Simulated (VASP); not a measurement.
# Al3N (P6/mmm) in VASP: notebook, part 2 of 2

VASP 6.6.1. Earlier steps stand in the parts before.

## (5) Single point, PBE

Contents of INCAR:

```
PREC = Accurate ; ENCUT = 600
EDIFF = 1E-6 ; ISMEAR = 0
SIGMA = 0.2 ; LREAL = False
LASPH = True ; NELM = 120
ALGO = Normal ; ISIF = 2
LWAVE = False ; LCHARG = False
GGA = PE ; NBANDS = 24
GGA_COMPAT = False
```

Contents of KPOINTS:

```
Automatic mesh
0
Gamma
  4 4 2
```

Contents of POSCAR:

```
Al3N
1.0
    4.8431935286      0.0000000000      0.0000000000
   -2.4215967643      4.1943286312      0.0000000000
    0.0000000000      0.0000000000      8.9119764495
Al N
6 2
Direct
    0.3333333333      0.6666666667      0.1974647211
    0.3333333333      0.6666666667      0.8025352789
    0.6666666667      0.3333333333      0.8025352789
    0.6666666667      0.3333333333      0.1974647211
    0.3333333333      0.6666666667      0.5000000000
    0.6666666667      0.3333333333      0.5000000000
    0.3333333333      0.6666666667      0.0000000000
    0.6666666667      0.3333333333      0.0000000000
```

Launch:

```console
$ cat potpaw_PBE.64/Al/POTCAR potpaw_PBE.64/N/POTCAR > POTCAR
$ mpirun -np 1 vasp_std > vasp.out
```

Run time: 86 s. Hardware: 1 thread of Intel Xeon 8481C, shared host; peak memory 0.33 GiB.

Results (log left out):

| Item | Value |
| --- | --- |
| Free energy | -33.3058 eV |
| Pressure | 0.2 GPa |
| Largest force | 0.019 eV/Å |
| Band gap on the k mesh | zero (bands 14 and 15 overlap by 0.35 eV) |

Forces on the atoms (eV/Å):
```
Al   0.000  0.000  0.019
Al   0.000  0.000 -0.019
Al   0.000  0.000 -0.019
Al   0.000  0.000  0.019
Al   0.000  0.000  0.000
Al   0.000  0.000  0.000
N    0.000  0.000  0.000
N    0.000  0.000  0.000
```

Stress tensor (GPa, compression positive):
```
0.13 0.00 0.00
0.00 0.13 0.00
0.00 0.00 0.26
```

Levels at points of the mesh, in eV from the Fermi level:
```
           k point  band 10  band 11  band 12  band 13  band 14  band 15  band 16  band 17  band 18  band 19
(0.00, 0.00, 0.00)    -1.22    -0.63    -0.63    -0.38    -0.38     0.53     0.53     0.71     2.16     2.48
(0.50, 0.00, 0.00)    -2.32    -2.12    -1.21    -0.31    -0.27    -0.09     0.12     0.56     1.20     2.68
(0.00, 0.00, 0.50)    -1.02    -0.72    -0.72    -0.63    -0.63     0.39     0.68     1.72     1.72     2.04
(0.50, 0.00, 0.50)    -2.04    -1.60    -0.77    -0.40    -0.25     0.12     0.38     0.97     1.26     2.00
```

Caveat: the k points lie up to 0.37 Å⁻¹ apart; semilocal functionals underestimate gaps, and a narrow one can read as zero.

## (6) Single point, PBE

This run uses another cell than the first one, of 17.87 Å³/atom.

Contents of INCAR:

```
PREC     = Accurate       # precision mode
ENCUT    = 600            # plane-wave cutoff, eV
EDIFF    = 1E-6           # SCF threshold, eV
ISMEAR   = 0              # smearing method
SIGMA    = 0.2            # smearing width, eV
LREAL    = False          # projectors in reciprocal space
LASPH    = True           # aspherical terms in the spheres
NELM     = 120            # most SCF steps
ALGO     = Normal         # electronic algorithm
ISIF     = 2              # what is computed and relaxed
LWAVE    = False          # write WAVECAR
LCHARG   = False          # write CHGCAR
GGA      = PE             # functional
NBANDS   = 15             # bands
GGA_COMPAT= False
```

Contents of KPOINTS:

```
Automatic mesh
0
Gamma
  5 5 7
```

Contents of POSCAR:

```
Al3N
1.0
    4.8139470829      0.0000000000      0.0000000000
   -2.4069735414      4.1690004662      0.0000000000
    0.0000000000      0.0000000000      3.5624939920
Al N
3 1
Direct
    0.0000000000      0.0000000000      0.5000000000
    0.6666666667      0.3333333333      0.5000000000
    0.3333333333      0.6666666667      0.5000000000
    0.0000000000      0.0000000000      0.0000000000
```

Potentials or basis: VASP PAW PBE potentials, release 64 (Al, N).

Launch:

```console
$ cat potpaw_PBE.64/Al/POTCAR potpaw_PBE.64/N/POTCAR > POTCAR
$ mpirun -np 1 vasp_std > vasp.out
```

OUTCAR:

```text
PREC = Accurate
   ENCUT = 600
   EDIFF = 1E-6
   ISMEAR = 0
   LREAL = False
   LASPH = True
   NELM = 120
   ISIF = 2
   GGA = PE

 ion  position               nearest neighbor table
   1  0.000  0.000  0.500-   4 1.78   4 1.78   2 2.78   3 2.78   3 2.78   2 2.78   2 2.78   3 2.78

   2  0.667  0.333  0.500-   3 2.78   1 2.78   3 2.78   1 2.78   1 2.78   3 2.78
   3  0.333  0.667  0.500-   2 2.78   1 2.78   2 2.78   1 2.78   1 2.78   2 2.78
   4  0.000  0.000  0.000-   1 1.78   1 1.78

[... 554 lines left out ...]
  Direction    XX          YY          ZZ          XY          YZ          ZX
  --------------------------------------------------------------------------------------
  -------------------------------------------------------------------------------------
  Total       -0.0550209     -0.0550209      0.1036469     -0.0000000     -0.0000000     -0.0000000
  in kB       -1.2329643     -1.2329643      2.3226279     -0.0000000     -0.0000000     -0.0000000
  external PRESSURE =      -0.0477669 kB  Pullay stress =       0.0000000 kB

 VOLUME and BASIS-vectors are now :
 -----------------------------------------------------------------------------
  energy-cutoff  :      600.00
  volume of cell :       71.50
      direct lattice vectors                 reciprocal lattice vectors
     4.813947083  0.000000000  0.000000000     0.207729745  0.119932824  0.000000000
    -2.406973541  4.169000466  0.000000000     0.000000000  0.239865648  0.000000000
     0.000000000  0.000000000  3.562493992     0.000000000  0.000000000  0.280702228

 POSITION                                       TOTAL-FORCE (eV/Angst)
 -----------------------------------------------------------------------------------
      0.00000      0.00000      1.78125         0.000000      0.000000      0.000000
      2.40697      1.38967      1.78125        -0.000000     -0.000000     -0.000000
     -0.00000      2.77933      1.78125        -0.000000     -0.000000      0.000000
      0.00000      0.00000      0.00000         0.000000      0.000000      0.000000
 -----------------------------------------------------------------------------------
    total drift:                                0.000000     -0.000000      0.000000

  FREE ENERGIE OF THE ION-ELECTRON SYSTEM (eV)
  ---------------------------------------------------
  free  energy   TOTEN  =       -17.6942763976 eV

  energy  without entropy=      -17.6656674094  energy(sigma->0) =      -17.67997190
```

OSZICAR:

```text
N       E                     dE             d eps       ncg     rms          rms(c)
DAV:   1     0.254904841692E+02    0.25490E+02   -0.55341E+03   600   0.856E+02
DAV:   2    -0.174254630720E+02   -0.42916E+02   -0.37041E+02   827   0.122E+02
DAV:   3    -0.215387859364E+02   -0.41133E+01   -0.40753E+01   747   0.399E+01
DAV:   4    -0.215813322893E+02   -0.42546E-01   -0.42540E-01   754   0.457E+00
DAV:   5    -0.215820249794E+02   -0.69269E-03   -0.69268E-03   803   0.600E-01    0.109E+01
DAV:   6    -0.187990614735E+02    0.27830E+01   -0.31644E+01   772   0.332E+01    0.803E+00
DAV:   7    -0.177569595074E+02    0.10421E+01   -0.40024E+00   643   0.119E+01    0.260E+00
DAV:   8    -0.177035663098E+02    0.53393E-01   -0.51190E-01   635   0.438E+00    0.821E-01
DAV:   9    -0.176960947446E+02    0.74716E-02   -0.27934E-02   789   0.116E+00    0.393E-01
DAV:  10    -0.176952057743E+02    0.88897E-03   -0.14911E-02   727   0.704E-01    0.232E-01
DAV:  11    -0.176949537778E+02    0.25200E-03   -0.10370E-02   818   0.549E-01    0.177E-01
DAV:  12    -0.176942652248E+02    0.68855E-03   -0.28187E-03   783   0.295E-01    0.143E-02
DAV:  13    -0.176942757624E+02   -0.10538E-04   -0.16416E-04   684   0.827E-02    0.928E-03
DAV:  14    -0.176942785702E+02   -0.28078E-05   -0.18117E-05   740   0.242E-02    0.104E-02
DAV:  15    -0.176942765429E+02    0.20273E-05   -0.39336E-06   561   0.115E-02    0.326E-03
DAV:  16    -0.176942763976E+02    0.14540E-06   -0.13200E-06   435   0.661E-03
   1 F= -.17694276E+02 E0= -.17679972E+02  d E =-.286090E-01
```

It took 32 s on 1 thread of Intel Xeon 8481C, shared host; peak memory 0.2 GiB.

Results:

```
Free energy            : -17.6943 eV
Pressure               : 0.0 GPa
Band gap on the k mesh : zero (bands 7 and 8 overlap by 0.78 eV)
```

Levels at points of the mesh, in eV from the Fermi level:
| k point | band 4 | band 5 | band 6 | band 7 | band 8 | band 9 | band 10 | band 11 |
| --- | --- | --- | --- | --- | --- | --- | --- | --- |
| (0.00, 0.00, 0.00) | -3.42 | -3.42 | -1.05 | -1.05 | -0.22 | 2.47 | 3.07 | 3.07 |

Caveat: semilocal functionals underestimate gaps, and a narrow one can read as zero.

## (7) Overview

| task | cell | k mesh | gap on the mesh (eV) | pressure (GPa) | relaxed volume (Å³/atom) |
| --- | --- | --- | --- | --- | --- |
| relaxation of cell and atoms | relaxed from a = 5.032, b = 5.032, c = 2.836 Å, angles 90.0, 90.0, 120.0°, 4 atoms, atomic positions A | 5 × 5 × 7 | none | 0.0 | 17.83 |
| single point | a = 4.883, b = 4.883, c = 3.429 Å, angles 90.0, 90.0, 120.0°, 4 atoms, atomic positions B | 6 × 6 × 5 | none | 0.0 | - |
| relaxation of cell and atoms | relaxed from a = 4.011, b = 4.011, c = 4.233 Å, angles 90.0, 90.0, 120.0°, 4 atoms, atomic positions B | 6 × 6 × 5 | none | 0.0 | 17.58 |
| single point | a = 4.843, b = 4.843, c = 8.912 Å, angles 90.0, 90.0, 120.0°, 8 atoms, atomic positions C | 4 × 4 × 2 | none | 0.2 | - |
| single point | a = 4.814, b = 4.814, c = 3.562 Å, angles 90.0, 90.0, 120.0°, 4 atoms, atomic positions A | 5 × 5 × 7 | none | 0.0 | - |

Alike in all rows: level PBE; potentials or basis VASP PAW PBE potentials, release 64 (Al, N); no spin polarisation; cutoff (eV) 600; smearing gaussian 0.2 eV.

Caveats: some runs use coarse meshes; semilocal functionals underestimate gaps, and a narrow one can read as zero (at least some runs); a cell axis changed by over 15 % at a fixed basis, so the end point is rough (at least some runs); the volume moved by over 15 % at a fixed basis, so the end points are rough (at least some runs).

Total energies depend on the potentials used, so only differences within one code and one set of settings carry meaning.
